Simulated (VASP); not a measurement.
BaMo6: single point with PBE

The system is BaMo6.

```
Ba Mo
1.0
     5.12668    0.00000    0.00000
     0.00000    5.12668    0.00000
     0.00000    0.00000    5.12668
Ba Mo
1 6
Direct
  0.00000 0.00000 0.00000
  0.19750 0.50000 0.50000
  0.50000 0.19750 0.50000
  0.80250 0.50000 0.50000
  0.50000 0.80250 0.50000
  0.50000 0.50000 0.19750
  0.50000 0.50000 0.80250
```

The cell was generated, and may not be a known phase.

```
Program             : VASP 6.6.1
Task                : single point
Functional          : PBE
Potentials or basis : VASP PAW PBE potentials, release 64 (Ba_sv, Mo_sv)
Cutoff              : 520 eV
k mesh              : 4 × 4 × 4
Occupations         : gaussian, width 0.1 eV
Spin                : no spin polarisation
```

```
Pressure               : 99.0 GPa
Largest force          : 9.361 eV/Å
Band gap on the k mesh : zero (bands 47 and 48 overlap by 0.76 eV)
```

Forces in eV/Å, atoms in the order of the input:
```
Ba   0.000  0.000  0.000
Mo  -9.361  0.000  0.000
Mo   0.000 -9.361  0.000
Mo   9.361  0.000  0.000
Mo   0.000  9.361  0.000
Mo   0.000  0.000 -9.361
Mo   0.000  0.000  9.361
```

Levels at points of the mesh, in eV from the Fermi level:
```tsv
k point	band 44	band 45	band 46	band 47	band 48	band 49	band 50	band 51
(0.00, 0.00, 0.00)	0.12	0.12	0.59	0.59	0.59	0.79	0.79	1.21
(0.50, 0.00, 0.00)	-1.02	-0.61	-0.13	-0.13	0.13	0.13	0.84	1.84
(0.50, 0.50, 0.00)	-0.47	-0.47	-0.26	-0.26	-0.17	-0.04	0.34	1.30
(0.50, 0.50, 0.50)	-1.31	-0.18	-0.18	-0.18	0.43	0.43	0.43	1.29
```

Run time: 86 s on 1 thread of Intel(R) Xeon(R) Platinum 8259CL CPU @ 2.50GHz (Skylake/Cascade Lake), on a shared host, peak memory 0.26 GiB.

Caveat: atoms lie so close that the PAW spheres overlap strongly, which falsifies energies and pressures; the cell stands under pressure; spin-orbit coupling is left out, which moves the levels of the heavy elements; forces of over 1 eV/Å act on the atoms, so gaps and moduli don't describe the material at rest.
